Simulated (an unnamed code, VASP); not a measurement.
Given: the input of a run of VASP 6.6.1 on Pd.

The input INCAR:

```
ALGO     = Normal         # electronic algorithm
EDIFF    = 1E-6           # SCF threshold, eV
ENCUT    = 500            # plane-wave cutoff, eV
GGA      = PS             # functional
GGA_COMPAT= False        
ISIF     = 2              # what is computed and relaxed
ISMEAR   = -1             # smearing method
LASPH    = True           # aspherical terms in the spheres
LCHARG   = False          # write CHGCAR
LREAL    = False          # projectors in reciprocal space
LWAVE    = False          # write WAVECAR
NBANDS   = 11             # bands
NELM     = 120            # most SCF steps
PREC     = Accurate       # precision mode
SIGMA    = 0.05           # smearing width, eV
```

The input KPOINTS:

```
k-points
0
Gamma
  12 12 12
```

POSCAR

```
Pd
1.0
   -1.5408353800      1.5408353800      1.5722810000
    1.5408353800     -1.5408353800      1.5722810000
    1.5408353800      1.5408353800     -1.5722810000
Pd
1
Direct
    0.0000000000      0.0000000000      0.0000000000
```

Potentials or basis: VASP PAW PBE potentials, release 64 (Pd).

Command:

```console
$ cat potpaw_PBE.64/Pd/POTCAR > POTCAR
$ mpirun -np 1 vasp_std > vasp.out
```

Task: Set up the same calculation for the unnamed code. Potentials there: all-electron LAPW, scalar-relativistic.

Result: As run (the cutoff follows the program's own potentials):

Contents of input.yaml:

```yaml
crystal:
  lattice:
    - [-1.54083538, 1.54083538, 1.572281]
    - [1.54083538, -1.54083538, 1.572281]
    - [1.54083538, 1.54083538, -1.572281]
  atoms:
    - { symbol: Pd, position: [0.0, 0.0, 0.0] }
kpoints:
  mp_grid: { grid: [12, 12, 12] }
scf:
  occupations: { method: fermi_dirac, width: 0.05 }
hamiltonian:
  xc: pbesol
  pseudopotentials: { kind: all_electron, lapw: { basis_error: 0.001 } }
output:
  forces: true
  stress: true
  eigenvalues: true
```

Potentials or basis: all-electron LAPW, scalar-relativistic.

Command:

```bash
$ dft run input.yaml --threads 1 --pin off --max-ram 3072MiB --backend cpu --events-out ev --progress --plain --runs-dir out
```

Both were run:

|  | VASP | unnamed code | unnamed code less VASP |
| --- | --- | --- | --- |
| gap on the k mesh at the Fermi level (eV) | none | none | - |
| pressure (GPa) | -3.8 | -3.5 | +0.25 |
| traceless stress, the component that is largest in VASP (GPa) | 0.76 | 0.77 | +0.006 |

VASP's potentials were made for PBE, not for PBEsol. A gap of «none» marks a metal or a gap that the smearing closes. The unnamed code ran all-electron here, and VASP with PAW potentials.

How long it took:

|  | VASP | unnamed code |
| --- | --- | --- |
| wall time | not given | 20 s |
| run on | 1 core | 1 thread |
| processor | Intel Xeon 8259CL | Intel Xeon Platinum 8375C (Ice Lake) |
| launch command | `mpirun -np 1 vasp_std > vasp.out` | `dft run input.yaml --threads 1 --pin off --max-ram 3072MiB --backend cpu --events-out ev --progress --plain --runs-dir out` |

Each time is that of a single run on a shared host, so it is rough. A time includes anything else that the run computed. The unnamed code was a development build.
